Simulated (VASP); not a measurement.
# BiTe (Fm-3m) in VASP: settings compared, part 2 of 3

VASP 6.6.1.

## (3) Single point, r2SCAN

Input file POSCAR:

```
BiTe
1.0
    0.0000000000      3.2350000000      3.2350000000
    3.2350000000      0.0000000000      3.2350000000
    3.2350000000      3.2350000000      0.0000000000
Bi Te
1 1
Direct
    0.0000000000      0.0000000000      0.0000000000
    0.5000000000      0.5000000000      0.5000000000
```

Input file INCAR.step1:

```
PREC = Accurate ; ENCUT = 550
ISMEAR = 0 ; SIGMA = 0.05
LREAL = False ; LASPH = True
NELM = 120 ; NBANDS = 18
GGA = PE ; ALGO = Normal
EDIFF = 1E-5 ; LWAVE = True
LCHARG = False ; GGA_COMPAT = False
```

Input file INCAR.step2:

```
PREC = Accurate ; ENCUT = 550
EDIFF = 1E-6 ; ISMEAR = 0
SIGMA = 0.05 ; LREAL = False
LASPH = True ; NELM = 120
ALGO = Normal ; ISIF = 2
LWAVE = False ; LCHARG = False
METAGGA = R2SCAN ; LMIXTAU = True
NBANDS = 18 ; ISTART = 1
GGA_COMPAT = False
```

Input file KPOINTS:

```
regular mesh
0
Gamma
  8 8 8
```

Potentials or basis: VASP PAW PBE potentials, release 64 (Bi_d, Te).

The run is started by

```
> cat potpaw_PBE.64/Bi_d/POTCAR potpaw_PBE.64/Te/POTCAR > POTCAR
> cp INCAR.step1 INCAR
> mpirun -np 1 vasp_std > vasp.out
> cp INCAR.step2 INCAR
> mpirun -np 1 vasp_std > vasp.out
```

OUTCAR:

```text
PREC = Accurate
   ENCUT = 550
   EDIFF = 1E-6
   ISMEAR = 0
   LREAL = False
   LASPH = True
   NELM = 120
   ISIF = 2
   METAGGA = R2SCAN
   ISTART = 1

 ion  position               nearest neighbor table
   1  0.000  0.000  0.000-   2 3.23   2 3.23   2 3.23   2 3.23   2 3.23   2 3.23
   2  0.500  0.500  0.500-   1 3.23   1 3.23   1 3.23   1 3.23   1 3.23   1 3.23

  LATTYP: Found a face centered cubic cell.
 ALAT       =     6.4700000000

  Lattice vectors:

 A1 = (   0.0000000000,   3.2350000000,   3.2350000000)
 A2 = (   3.2350000000,   0.0000000000,   3.2350000000)
 A3 = (   3.2350000000,   3.2350000000,   0.0000000000)

Analysis of symmetry for initial positions (statically):
=====================================================================
 Subroutine PRICEL returns:
 Original cell was already a primitive cell.

 Routine SETGRP: Setting up the symmetry group for a
 face centered cubic supercell.

 Subroutine GETGRP returns: Found 48 space group operations
 (whereof 48 operations were pure point group operations)
 out of a pool of 48 trial point group operations.

The static configuration has the point symmetry O_h .

Analysis of symmetry for dynamics (positions and initial velocities):
=====================================================================
 Subroutine PRICEL returns:
 Original cell was already a primitive cell.

 Routine SETGRP: Setting up the symmetry group for a
 face centered cubic supercell.

 Subroutine GETGRP returns: Found 48 space group operations
 (whereof 48 operations were pure point group operations)
 out of a pool of 48 trial point group operations.

The dynamic configuration has the point symmetry O_h .

 Subroutine INISYM returns: Found 48 space group operations
 (whereof 48 operations are pure point group operations),
 and found     1 'primitive' translations

----------------------------------------------------------------------------------------

                                     Primitive cell

  volume of cell :      67.7100

  direct lattice vectors                    reciprocal lattice vectors
     0.000000000  3.235000000  3.235000000    -0.154559505  0.154559505  0.154559505
     3.235000000  0.000000000  3.235000000     0.154559505 -0.154559505  0.154559505
     3.235000000  3.235000000  0.000000000     0.154559505  0.154559505 -0.154559505

  length of vectors
     4.574980874  4.574980874  4.574980874     0.267704916  0.267704916  0.267704916

  position of ions in fractional coordinates (direct lattice)
     0.000000000  0.000000000  0.000000000
     0.500000000  0.500000000  0.500000000

  ion indices of the primitive-cell ions
   primitive index   ion index
                 1           1
                 2           2

----------------------------------------------------------------------------------------

 KPOINTS: regular mesh

Automatic generation of k-mesh.
 Grid dimensions read from file:
 generate k-points for:    8    8    8

 Generating k-lattice:

  Cartesian coordinates                     Fractional coordinates (reciprocal lattice)
    -0.019319938  0.019319938  0.019319938     0.125000000  0.000000000  0.000000000
     0.019319938 -0.019319938  0.019319938     0.000000000  0.125000000  0.000000000
     0.019319938  0.019319938 -0.019319938     0.000000000  0.000000000  0.125000000

  Length of vectors
     0.033463115  0.033463115  0.033463115

  Shift w.r.t. Gamma in fractional coordinates (k-lattice)
     0.000000000  0.000000000  0.000000000

 Subroutine IBZKPT returns following result:
 ===========================================

 Found     29 irreducible k-points:

 Following reciprocal coordinates:
            Coordinates               Weight
  0.000000  0.000000  0.000000      1.000000
  0.125000  0.000000  0.000000      8.000000
  0.250000  0.000000  0.000000      8.000000
  0.375000  0.000000  0.000000      8.000000
  0.500000  0.000000  0.000000      4.000000
  0.125000  0.125000  0.000000      6.000000
[... 16 lines left out ...]
  0.500000  0.250000  0.125000     48.000000
 -0.375000  0.250000  0.125000     24.000000
 [... further k-points ...]
   k-points           NKPTS =     29   k-points in BZ     NKDIM =     29   number of bands    NBANDS=     18
   number of dos      NEDOS =    301   number of ions     NIONS =      2
   total plane-waves  NPLWV =  46656
   dimension x,y,z NGX =    36 NGY =   36 NGZ =   36
   dimension x,y,z NGXF=    72 NGYF=   72 NGZF=   72
   ions per type =               1   1
   NGX,Y,Z   is equivalent  to a cutoff of  13.08, 13.08, 13.08 a.u.
   NGXF,Y,Z  is equivalent  to a cutoff of  26.16, 26.16, 26.16 a.u.
 SYSTEM =  unknown system
   PREC   = accura    normal or accurate (medium, high low for compatibility)
   ISTART =      1    job   : 0-new  1-cont  2-samecut
   ICHARG =      0    charge: 1-file 2-atom 10-const
   ISPIN  =      1    spin polarized calculation?
   LNONCOLLINEAR =      F non collinear calculations
   LSORBIT =      F    spin-orbit coupling
   LASPH  =      T    aspherical Exc in radial PAW
   ENCUT  =  550.0 eV  40.42 Ry    6.36 a.u.   8.75  8.75  8.75*2*pi/ulx,y,z
   NELM   =    120;   NELMIN=  2; NELMDL=  0     # of ELM steps
   EDIFF  = 0.1E-05   stopping-criterion for ELM
   LREAL  =      F    real-space projection
   EDIFFG = 0.1E-04   stopping-criterion for IOM
   NSW    =      0    number of steps for IOM
   IBRION =     -1    ionic relax: 0-MD 1-quasi-New 2-CG
   NFREE  =      0    steps in history (QN), initial steepest desc. (CG)
   ISIF   =      2    stress and relaxation
   ISYM   =      2    0-nonsym 1-usesym 2-fastsym
   POTIM  = 0.5000    time-step for ionic-motion
   TEBEG  =    0.0;   TEEND  =   0.0 temperature during run
   PSTRESS=    0.0 pullay stress
   NELECT =      21.0000    total number of electrons
   NUPDOWN=      -1.0000    fix difference up-down
   EMIN   =  10.00;   EMAX   =-10.00  energy-range for DOS
   EFERMI =   0.00;   METHOD = LEGACY
   ISMEAR =     0;   SIGMA  =   0.05  broadening in eV -4-tet -1-fermi 0-gaus
   EFERMI_NEDOS =   21; number of points for ismear=-14 and -15
   IALGO  =     38    algorithm
   IMIX   =      4    mixing-type and parameters
     AMIX     =   0.40;   BMIX     =  1.00
     AMIX_MAG =   1.60;   BMIX_MAG =  1.00
  volume/ion in A,a.u.               =      33.86       228.46
  Fermi-wavevector in a.u.,A,eV,Ry     =   1.108146  2.094092 16.707785  1.227988
  Thomas-Fermi vector in A             =   2.244669
   LORBIT       =      0    0 simple, 1 ext, 2 COOP (PROOUT), +10 PAW based schemes
   METAGGA = R2SCAN    functional components
   LHFCALC =     F    Hartree Fock is set to
   AEXX    =    0.0000 exact exchange contribution
   IVDW    =     0    specifies the selected vdW correction
   LEPSILON=     F    determine dielectric tensor
   LRPA    =     F    only Hartree local field effects (RPA)
 non-spin polarized calculation
 Gauss-broadening in eV      SIGMA  =   0.05
  energy-cutoff  :      550.00
  volume of cell :       67.71
 maximum number of plane-waves:      2012
   NGX = 17   NGY = 17   NGZ = 17

 number of electron      21.0000001 magnetization

 Free energy of the ion-electron system (eV)
  ---------------------------------------------------
  ext. energy  EPLUGINS =         0.00000000
  ---------------------------------------------------
  free energy    TOTEN  =       -84.03915565 eV

  energy without entropy =      -84.03653661  energy(sigma->0) =      -84.03784613

 E-fermi :   6.6026     XC(G=0): -10.0017

 val. band max:        6.5854222621   @ k =   0.5000   0.2500   0.1250
 cond. band min:       6.6501282154   @ k =  -0.2500   0.2500   0.0000
 fundamental gap:      0.0647059533
 Fermi energy:         6.6025561767

 k-point     1 :       0.0000    0.0000    0.0000
  band No.  band energies     occupation
      1     -17.2993      2.00000
      2     -17.2993      2.00000
      3     -17.2938      2.00000
      4     -17.2938      2.00000
      5     -17.2938      2.00000
      6      -7.5610      2.00000
[... 10 lines left out ...]
     17      13.3573      0.00000
     18      13.5591      0.00000
[... 463 lines left out ...]
 k-point    24 :      -0.3750    0.2500    0.1250
  band No.  band energies     occupation
      1     -17.3077      2.00000
      2     -17.3018      2.00000
      3     -17.2905      2.00000
      4     -17.2885      2.00000
      5     -17.2853      2.00000
      6      -5.3168      2.00000
[... 10 lines left out ...]
     17      16.1624      0.00000
     18      18.1577      0.00000

 [... further k-points ...]

------------------------ aborting loop because EDIFF is reached ----------------------------------------

  FORCE on cell =-STRESS in cart. coord.  units (eV):
  Direction    XX          YY          ZZ          XY          YZ          ZX
  --------------------------------------------------------------------------------------
  -------------------------------------------------------------------------------------
  Total       -0.0791125     -0.0791125     -0.0791125      0.0000000     -0.0000000     -0.0000000
  in kB       -1.8719867     -1.8719867     -1.8719867      0.0000000     -0.0000000     -0.0000000
  external PRESSURE =      -1.8719867 kB  Pullay stress =       0.0000000 kB

 VOLUME and BASIS-vectors are now :
 -----------------------------------------------------------------------------
  energy-cutoff  :      550.00
  volume of cell :       67.71
      direct lattice vectors                 reciprocal lattice vectors
     0.000000000  3.235000000  3.235000000    -0.154559505  0.154559505  0.154559505
     3.235000000  0.000000000  3.235000000     0.154559505 -0.154559505  0.154559505
     3.235000000  3.235000000  0.000000000     0.154559505  0.154559505 -0.154559505

 POSITION                                       TOTAL-FORCE (eV/Angst)
 -----------------------------------------------------------------------------------
      0.00000      0.00000      0.00000         0.000000      0.000000      0.000000
      3.23500      3.23500      3.23500         0.000000      0.000000     -0.000000
 -----------------------------------------------------------------------------------
    total drift:                               -0.000000      0.000000      0.000000

  FREE ENERGIE OF THE ION-ELECTRON SYSTEM (eV)
  ---------------------------------------------------
  free  energy   TOTEN  =       -84.0391556501 eV

  energy  without entropy=      -84.0365366149  energy(sigma->0) =      -84.03784613
```

Run time: 2.5 min. Hardware: 1 thread of Intel Xeon 8481C, shared host; peak memory 0.23 GiB.

Results:

```yaml
Free_energy: -84.0392 eV
Pressure: -0.2 GPa
Band_gap_on_the_k_mesh: zero (an odd number of electrons rules out a gap without spin polarisation)
```

Caveat: the PAW data sets were made with another functional, which shifts forces and pressure a little; spin-orbit coupling is left out, which moves the levels of the heavy elements; an odd number of electrons without spin polarisation forces a metal; a magnetic or distorted state may lie lower.

(Part 2 of 3 ends here.)

The gap in the log of VASP goes by the Fermi energy; the results here count the filled bands.